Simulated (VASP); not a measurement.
Wanted: the native input for a VASP 6.6.1 run.

- Task: single point
- Functional: PBE
- Potentials or basis: VASP PAW PBE potentials, release 64 (Y_sv, Al, N)
- Cutoff: 600 eV
- k mesh: 3 × 3 × 2
- Occupations: gaussian, width 0.15 eV
- Spin: no spin polarisation
- Dipole correction: no
- Further INCAR settings: ALGO = Normal; EDIFF = 1e-06; NBANDS = 25

The structure of YAl2N3 lies in POSCAR:

```
YAl2N3
1.0
    2.3691874220     -4.7855161583      0.0000000000
    2.3691874220      4.7855161583      0.0000000000
    0.0000000000      0.0000000000      6.6479513861
Y Al N
1 2 3
Direct
    0.0000000000      0.0000000000      0.5000000000
    0.6929158755      0.3070841245      0.5000000000
    0.3070841245      0.6929158755      0.5000000000
    0.6167646944      0.6167646944      0.0000000000
    0.3832353056      0.3832353056      0.0000000000
    0.5000000000      0.5000000000      0.5000000000
```

The cell was generated, and may not be a known phase.

The input as run:

INCAR

```
PREC = Accurate ; ENCUT = 600
EDIFF = 1E-6 ; ISMEAR = 0
SIGMA = 0.15 ; LREAL = False
LASPH = True ; NELM = 120
ALGO = Normal ; ISIF = 2
LWAVE = False ; LCHARG = False
GGA = PE ; NBANDS = 25
GGA_COMPAT = False
```

KPOINTS

```
regular mesh
0
Gamma
  3 3 2
```

Potentials or basis: VASP PAW PBE potentials, release 64 (Y_sv, Al, N).

Launch:

```console
$ cat potpaw_PBE.64/Y_sv/POTCAR potpaw_PBE.64/Al/POTCAR potpaw_PBE.64/N/POTCAR > POTCAR
$ mpirun -np 1 vasp_std > vasp.out
```

Results of the run:

| Item | Value |
| --- | --- |
| Pressure | 0.9 GPa |
| Largest force | 1.500 eV/Å |
| Band gap on the k mesh | zero (bands 16 and 17 overlap by 0.94 eV) |

Caveat: the k points lie up to 0.49 Å⁻¹ apart, too coarse for converged energies and pressures of a metal; the standard files for N, O and F lose accuracy on very short bonds; forces of over 1 eV/Å act on the atoms, so gaps and moduli don't describe the material at rest.

Wall time 55 s on 1 thread of Intel(R) Xeon(R) Processor (Emerald Rapids) (shared host), peak memory 0.37 GiB.
